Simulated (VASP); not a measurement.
A run of VASP 6.6.1:

File INCAR:

```
SYSTEM = TiPOs
PREC = Accurate
ENCUT = 600
EDIFF = 1E-6
ISMEAR = 0
SIGMA = 0.1
LREAL = .False.
LASPH = .True.
NELM = 100
ALGO = Normal
ISIF = 3
LWAVE = .False.
LCHARG = .False.
GGA = PE
IBRION = 2
NSW = 60
EDIFFG = -0.04
```

KPOINTS

```
regular mesh
0
Gamma
  3 3 6
  0 0 0
```

Contents of POSCAR:

```
TiPOs
1.0
    6.2322510000      0.0000000000      0.0000000000
   -3.1161260000      5.3972880000      0.0000000000
    0.0000000000      0.0000000000      3.7093740000
Ti P Os
3 3 3
Direct
    0.4169920000      0.4169920000      0.5000000000
    0.5830080000      0.0000000000      0.5000000000
    0.0000000000      0.5830080000      0.5000000000
    0.6666670000      0.3333330000      0.0000000000
    0.3333330000      0.6666670000      0.0000000000
    0.0000000000      0.0000000000      0.5000000000
    0.7467420000      0.7467420000      0.0000000000
    0.2532580000      0.0000000000      0.0000000000
    0.0000000000      0.2532580000      0.0000000000
```

Potentials or basis: VASP PAW PBE potentials, release 64 (Ti_sv, P, Os).

Command:

```sh
$ cat potpaw_PBE.64/Ti_sv/POTCAR potpaw_PBE.64/P/POTCAR potpaw_PBE.64/Os/POTCAR > POTCAR
$ mpirun -np 1 vasp_std > vasp.out
```

Hardware: 1 thread of Intel(R) Xeon(R) Platinum 8488C (Sapphire Rapids), on a shared host.

Task: How long does it take, and how much memory?

Result: Run time: 4.1 min on 1 thread of Intel(R) Xeon(R) Platinum 8488C (Sapphire Rapids) (shared host), peak memory 0.31 GiB. Counts: scf iterations 52, k points 12, ion steps 5.
